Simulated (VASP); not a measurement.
# Ta15N16 (a cell with a defect) in VASP: single point with PBE

Aim: the single point of Ta15N16 (a cell with a defect) with PBE.

Program: VASP 6.6.1. These are calculated values, not measurements. Logs are shortened: lines on timing, memory, paths and dates and some standing lists are left out, and cuts for length are marked.

### Step 1. The cell of the first run

The cell holds a defect, 31 atoms: a = 7.648 Å, b = 7.648 Å, c = 7.648 Å, α = 109.47°, β = 109.47°, γ = 109.47°.

### Step 2. Single point, PBE

INCAR

```
  ALGO = Normal
  EDIFF = 1E-6
  ENCUT = 520
  GGA = PE
  GGA_COMPAT = F
  ISIF = 2
  ISMEAR = 1
  LASPH = T
  LCHARG = F
  LREAL = Auto
  LWAVE = F
  NBANDS = 144
  NELM = 120
  PREC = Accurate
  SIGMA = 0.1
```

KPOINTS

```
k-points
0
Gamma
  2 2 2
```

POSCAR

```
Ta15N16
1.0
   -4.4157308800      4.4157308800      4.4157308800
    4.4157308800     -4.4157308800      4.4157308800
    4.4157308800      4.4157308800     -4.4157308800
Ta N
15 16
Direct
   -0.0219086000      0.0172804100      0.4913109400
    0.4598984400      0.5132211500      0.5014191900
   -0.0247832900      0.5205035300      0.0183249600
    0.0202532100      0.7450386000      0.7521912100
    0.2020809400     -0.0029474000      0.2435055000
    0.2561109300      0.2543753900      0.0167464500
    0.2155861100      0.4925637800      0.7283784700
    0.2600634100      0.7372592000      0.5016072400
    0.5111564900      0.0463710600      0.0212648500
    0.5164594800      0.2560131500      0.7677746900
    0.5308005600      0.7646239700      0.2615890700
    0.7087759100     -0.0106812200      0.7527158600
    0.7679284000      0.2548667100      0.4919565500
    0.7198402100      0.4630789600      0.2295113000
    0.7781117900      0.7724908300      0.0193193500
   -0.0041114200      0.0002116400     -0.0252267800
   -0.0078952100      0.2564021300      0.7718317600
   -0.0167938900      0.5138330100      0.4730849400
   -0.0147606600      0.7528405200      0.2870150200
    0.2427656100      0.0053478800      0.7340297700
    0.2586772600      0.2547887600      0.5046116500
    0.2512129500      0.5099923200      0.2300382400
    0.2467832200      0.7545425300      0.0173432800
    0.5050059400      0.0013611200      0.4871949100
    0.4944912000      0.2540088300      0.2914047300
    0.4929938000      0.5056756000     -0.0155279900
    0.4883766300      0.7569990400      0.7888195000
    0.7248072800     -0.0037532300      0.2141282600
    0.7778335500      0.2550761300      0.0154316700
    0.7583600700      0.5082641900      0.7403098900
    0.7468885800      0.7561728000      0.5185425900
```

Potentials or basis: VASP PAW PBE potentials, release 64 (Ta_pv, N).

Started as:

```
$ cat potpaw_PBE.64/Ta_pv/POTCAR potpaw_PBE.64/N/POTCAR > POTCAR
$ mpirun -np 1 vasp_std > vasp.out
```

OUTCAR:

```text
EDIFF = 1E-6
   ENCUT = 520
   GGA = PE
   ISIF = 2
   ISMEAR = 1
   LASPH = T
   LREAL = Auto
   NELM = 120
   PREC = Accurate

 ion  position               nearest neighbor table
   1  0.978  0.017  0.491-  19 2.14  21 2.25  17 2.25  28 2.26  20 2.30  31 2.31  13 2.80  11 2.80
                             5 2.95  15 2.96   7 2.97   6 3.29  12 3.32   4 3.35  10 3.37  14 3.46
   2  0.460  0.513  0.501-  21 2.07  22 2.14  27 2.24  25 2.26  31 2.28  30 2.42   8 2.65   7 2.95
                            12 2.98   6 3.05  11 3.11   5 3.22  15 3.27  10 3.30  14 3.34   4 3.52
   3  0.975  0.521  0.018-  29 2.07  30 2.17  19 2.18  22 2.24  23 2.25  17 2.33  15 2.81  10 2.88
                            14 2.94   5 2.98   8 3.05   4 3.10  13 3.32  12 3.32   7 3.32   6 3.42
   4  0.020  0.745  0.752-  18 2.12  23 2.14  30 2.16  20 2.23  16 2.23  31 2.30   7 2.80   8 3.06
                            13 3.06   9 3.09   3 3.10   5 3.11  15 3.18   6 3.19  14 3.28   1 3.35
   5  0.202  0.997  0.244-  21 2.07  16 2.15  25 2.25  19 2.25  23 2.29  24 2.42  15 2.65   1 2.95
                             3 2.98   6 3.04   4 3.11   2 3.22   8 3.27  10 3.30   9 3.34  11 3.52
   6  0.256  0.254  0.017-  16 2.10  22 2.11  17 2.26  25 2.28  20 2.30  26 2.31   9 2.90  14 2.90
                             5 3.04   2 3.05  10 3.18   4 3.19  11 3.19   1 3.29   7 3.30   3 3.42
   7  0.216  0.493  0.728-  27 2.14  17 2.24  21 2.25  18 2.26  26 2.30  23 2.31  13 2.80   4 2.80
                             2 2.95   8 2.96   1 2.97   6 3.30   3 3.32  11 3.35  10 3.37   9 3.46
   8  0.260  0.737  0.502-  18 2.12  22 2.18  27 2.22  19 2.26  20 2.30  24 2.32   2 2.65  12 2.81
                             7 2.96   3 3.05   4 3.06  11 3.19  10 3.24   5 3.27   9 3.27  14 3.37
   9  0.511  0.046  0.021-  28 2.04  29 2.16  25 2.22  27 2.24  20 2.29  23 2.44  14 2.60   6 2.90
[... 15 lines left out ...]
  18  0.983  0.514  0.473-  14 2.04   8 2.12   4 2.12  13 2.20   7 2.26
  19  0.985  0.753  0.287-   1 2.14   3 2.18  15 2.22  14 2.23   5 2.25   8 2.26
  20  0.243  0.005  0.734-  10 2.18   4 2.23   9 2.29   1 2.30   8 2.30   6 2.30
  21  0.259  0.255  0.505-   5 2.07   2 2.07   7 2.25   1 2.25  10 2.30
  22  0.251  0.510  0.230-   6 2.11   2 2.14   8 2.18  11 2.23   3 2.24
  23  0.247  0.755  0.017-   4 2.14   3 2.25   5 2.29  11 2.30   7 2.31   9 2.44
  24  0.505  0.001  0.487-  12 2.16  11 2.16  13 2.26   8 2.32  10 2.32   5 2.42
  25  0.494  0.254  0.291-  13 2.14   9 2.22  14 2.23   5 2.25   2 2.26   6 2.28
  26  0.493  0.506  0.984-  10 2.18  11 2.22  14 2.29  15 2.30   7 2.30   6 2.31
  27  0.488  0.757  0.789-   7 2.14  12 2.17   8 2.22   9 2.24   2 2.24  15 2.26
  28  0.725  0.996  0.214-   9 2.04  15 2.12  11 2.12  13 2.20   1 2.26
  29  0.778  0.255  0.015-  12 2.07   3 2.07  14 2.15   9 2.16  10 2.25
  30  0.758  0.508  0.740-   4 2.16   3 2.17  13 2.26  10 2.31  15 2.32   2 2.42
  31  0.747  0.756  0.519-  11 2.14  12 2.24   2 2.28   4 2.30   1 2.31  14 2.46

  LATTYP: Found a body centered cubic cell.
 ALAT       =     8.8314617600

  Lattice vectors:

 A1 = (  -4.4157308800,   4.4157308800,   4.4157308800)
 A2 = (   4.4157308800,  -4.4157308800,   4.4157308800)
 A3 = (   4.4157308800,   4.4157308800,  -4.4157308800)

Analysis of symmetry for initial positions (statically):
[... 187 lines left out ...]
  volume/ion in A,a.u.               =      11.11        74.97
  Fermi-wavevector in a.u.,A,eV,Ry     =   1.461417  2.761678 29.058517  2.135741
  Thomas-Fermi vector in A             =   2.577751
   LORBIT       =      0    0 simple, 1 ext, 2 COOP (PROOUT), +10 PAW based schemes
   GGA     = PE    functional components
   LHFCALC =     F    Hartree Fock is set to
   AEXX    =    0.0000 exact exchange contribution
   IVDW    =     0    specifies the selected vdW correction
   LEPSILON=     F    determine dielectric tensor
   LRPA    =     F    only Hartree local field effects (RPA)
 non-spin polarized calculation
 Methfessel and Paxton  Order N= 1 SIGMA  =   0.10
  energy-cutoff  :      520.00
  volume of cell :      344.40
 maximum number of plane-waves:      9400
 NGX is ok and might be reduce to    60

 number of electron     245.0000007 magnetization

 Free energy of the ion-electron system (eV)
  ---------------------------------------------------
  ext. energy  EPLUGINS =         0.00000000
  ---------------------------------------------------
  free energy    TOTEN  =      -337.48280171 eV

  energy without entropy =     -337.47754318  energy(sigma->0) =     -337.48104887

 E-fermi :   8.1054     XC(G=0): -13.0115

 val. band max:        8.0623210573   @ k =   0.0000   0.0000   0.5000
 cond. band min:       8.1181755767   @ k =   0.0000   0.5000   0.0000
 fundamental gap:      0.0558545194
 Fermi energy:         8.1053945854

 k-point     1 :       0.0000    0.0000    0.0000
  band No.  band energies     occupation
      1     -27.9418      2.00000
      2     -27.9012      2.00000
      3     -27.8798      2.00000
      4     -27.8289      2.00000
      5     -27.8186      2.00000
      6     -27.7996      2.00000
[... 1085 lines left out ...]
    133       9.9869     -0.00000
    134      10.0848     -0.00000
 [bands above 134 left out]

------------------------ aborting loop because EDIFF is reached ----------------------------------------

  FORCE on cell =-STRESS in cart. coord.  units (eV):
  Direction    XX          YY          ZZ          XY          YZ          ZX
  --------------------------------------------------------------------------------------
  -------------------------------------------------------------------------------------
  Total       -2.5314385     12.0580712     -2.5316041      3.2083606     -3.0670206     -2.4377629
  in kB      -11.7763358     56.0945470    -11.7771063     14.9253999    -14.2678813    -11.3405539
  external PRESSURE =      10.8470350 kB  Pullay stress =       0.0000000 kB

 VOLUME and BASIS-vectors are now :
 -----------------------------------------------------------------------------
  energy-cutoff  :      520.00
  volume of cell :      344.40
      direct lattice vectors                 reciprocal lattice vectors
    -4.415730880  4.415730880  4.415730880     0.000000000  0.113231538  0.113231538
     4.415730880 -4.415730880  4.415730880     0.113231538  0.000000000  0.113231538
     4.415730880  4.415730880 -4.415730880     0.113231538  0.113231538  0.000000000

 POSITION                                       TOTAL-FORCE (eV/Angst)
 -----------------------------------------------------------------------------------
     -2.07319      6.41218      2.22580        -0.168970      0.541504     -0.383510
      2.44959      1.97867      2.08290        -1.116222      1.039794      0.636586
     -1.92697      2.08881      6.52378        -1.336256      0.786420      0.535730
      6.52193      0.12102      0.05785         0.995504     -0.853337      0.227794
      4.58564     -2.43513      4.21980        -0.651786      1.041103      1.045164
      0.06628      0.08161      2.18022         0.152319     -0.883500     -0.114392
[... 23 lines left out ...]
      2.16465      4.37337      2.32406         0.364310     -0.462369     -0.814485
      2.33074      2.24875      4.34737        -0.301291      0.155103      0.140622
 -----------------------------------------------------------------------------------
    total drift:                               -0.001023     -0.000799     -0.001297

  FREE ENERGIE OF THE ION-ELECTRON SYSTEM (eV)
  ---------------------------------------------------
  free  energy   TOTEN  =      -337.4828017122 eV

  energy  without entropy=     -337.4775431756  energy(sigma->0) =     -337.48104887
```

OSZICAR:

```text
N       E                     dE             d eps       ncg     rms          rms(c)
DAV:   1     0.264730324179E+04    0.26473E+04   -0.13294E+05  2304   0.180E+03
DAV:   2    -0.120299236422E+03   -0.27676E+04   -0.26829E+04  2520   0.542E+02
DAV:   3    -0.374393700258E+03   -0.25409E+03   -0.24821E+03  2736   0.147E+02
DAV:   4    -0.383897359179E+03   -0.95037E+01   -0.93208E+01  2728   0.269E+01
DAV:   5    -0.384228446893E+03   -0.33109E+00   -0.32838E+00  2808   0.423E+00    0.911E+01
DAV:   6    -0.339119795421E+03    0.45109E+02   -0.29935E+02  2808   0.433E+01    0.412E+01
DAV:   7    -0.337868325621E+03    0.12515E+01   -0.21275E+01  2704   0.132E+01    0.219E+01
DAV:   8    -0.337672611164E+03    0.19571E+00   -0.37836E+00  2720   0.846E+00    0.343E+00
DAV:   9    -0.337492406190E+03    0.18020E+00   -0.10973E+00  2784   0.408E+00    0.115E+00
DAV:  10    -0.337483030207E+03    0.93760E-02   -0.17002E-01  2816   0.139E+00    0.574E-01
DAV:  11    -0.337482687487E+03    0.34272E-03   -0.21000E-02  2744   0.540E-01    0.322E-01
DAV:  12    -0.337482654313E+03    0.33174E-04   -0.51626E-03  2976   0.286E-01    0.145E-01
DAV:  13    -0.337482749785E+03   -0.95473E-04   -0.13580E-03  2800   0.151E-01    0.613E-02
DAV:  14    -0.337482793770E+03   -0.43984E-04   -0.28648E-04  2848   0.647E-02    0.298E-02
DAV:  15    -0.337482797280E+03   -0.35102E-05   -0.74842E-05  2848   0.307E-02    0.151E-02
DAV:  16    -0.337482801611E+03   -0.43315E-05   -0.20757E-05  2848   0.157E-02    0.761E-03
DAV:  17    -0.337482801712E+03   -0.10084E-06   -0.45502E-06  2264   0.783E-03
   1 F= -.33748280E+03 E0= -.33748105E+03  d E =-.525854E-02
```

Wall time 59 min (1 thread of Intel Xeon 8259CL, shared host); peak memory 0.64 GiB.

Results:

| Property | Result |
| --- | --- |
| Free energy | -337.4828 eV |
| Pressure | 1.1 GPa |
| Largest force | 1.923 eV/Å |
| Band gap on the k mesh | zero (an odd number of electrons rules out a gap without spin polarisation) |

Forces on the atoms (eV/Å):
```
Ta  -0.169  0.542 -0.384
Ta  -1.116  1.040  0.637
Ta  -1.336  0.786  0.536
Ta   0.996 -0.853  0.228
Ta  -0.652  1.041  1.045
Ta   0.152 -0.883 -0.114
Ta   0.429  0.562  0.221
Ta   0.459 -1.129  0.395
Ta  -1.277  0.153 -1.429
Ta  -0.435 -1.095  0.432
Ta  -0.217 -0.883 -1.014
Ta  -0.527  0.786  1.394
Ta   0.554  0.016 -0.588
Ta   1.463  0.153  1.222
Ta  -0.380 -1.155 -0.448
N    0.475  0.465 -0.725
N   -0.387 -0.073  0.304
N   -0.418  1.218 -0.745
N   -1.042 -0.125  0.739
N    0.309 -0.003 -0.405
N    0.857  0.077 -0.822
N    0.720  0.435 -0.472
N   -0.140  0.149  0.280
N    0.823 -0.468 -0.362
N   -0.303 -1.214  0.383
N    0.365  0.004 -0.335
N   -0.697 -0.153  0.980
N    0.756  1.222  0.416
N    0.674 -0.310 -0.695
N    0.364 -0.462 -0.814
N   -0.301  0.155  0.141
```

Levels at points of the mesh, in eV from the Fermi level:
| k point | band 118 | band 119 | band 120 | band 121 | band 122 | band 123 | band 124 | band 125 | band 126 | band 127 |
| --- | --- | --- | --- | --- | --- | --- | --- | --- | --- | --- |
| (0.00, 0.00, 0.00) | -0.58 | -0.43 | -0.35 | -0.22 | -0.14 | 0.22 | 1.07 | 1.14 | 1.22 | 1.31 |
| (0.50, 0.00, 0.00) | -0.95 | -0.74 | -0.37 | -0.19 | -0.17 | 0.03 | 0.19 | 0.30 | 0.35 | 0.54 |
| (0.00, 0.50, 0.00) | -0.74 | -0.72 | -0.44 | -0.36 | -0.08 | -0.07 | 0.01 | 0.24 | 0.27 | 0.49 |
| (0.00, 0.00, 0.50) | -0.97 | -0.80 | -0.61 | -0.38 | -0.22 | -0.04 | 0.07 | 0.25 | 0.45 | 0.62 |
| (0.50, 0.00, 0.50) | -0.87 | -0.68 | -0.61 | -0.43 | -0.39 | -0.30 | 0.04 | 0.19 | 0.51 | 0.58 |
| (0.50, 0.50, 0.00) | -0.94 | -0.74 | -0.37 | -0.20 | -0.17 | 0.02 | 0.20 | 0.30 | 0.35 | 0.54 |
| (0.00, 0.50, 0.50) | -0.97 | -0.80 | -0.60 | -0.36 | -0.23 | -0.05 | 0.07 | 0.26 | 0.44 | 0.61 |
| (0.50, 0.50, 0.50) | -0.85 | -0.60 | -0.53 | -0.16 | 0.19 | 0.41 | 1.12 | 1.19 | 1.38 | 1.41 |

Caveat: the k points lie up to 0.50 Å⁻¹ apart, too coarse for converged energies and pressures of a metal; spin-orbit coupling is left out, which moves the levels of the heavy elements; an odd number of electrons without spin polarisation forces a metal; a magnetic or distorted state may lie lower.

The gap in the log of VASP goes by the Fermi energy; the results here count the filled bands.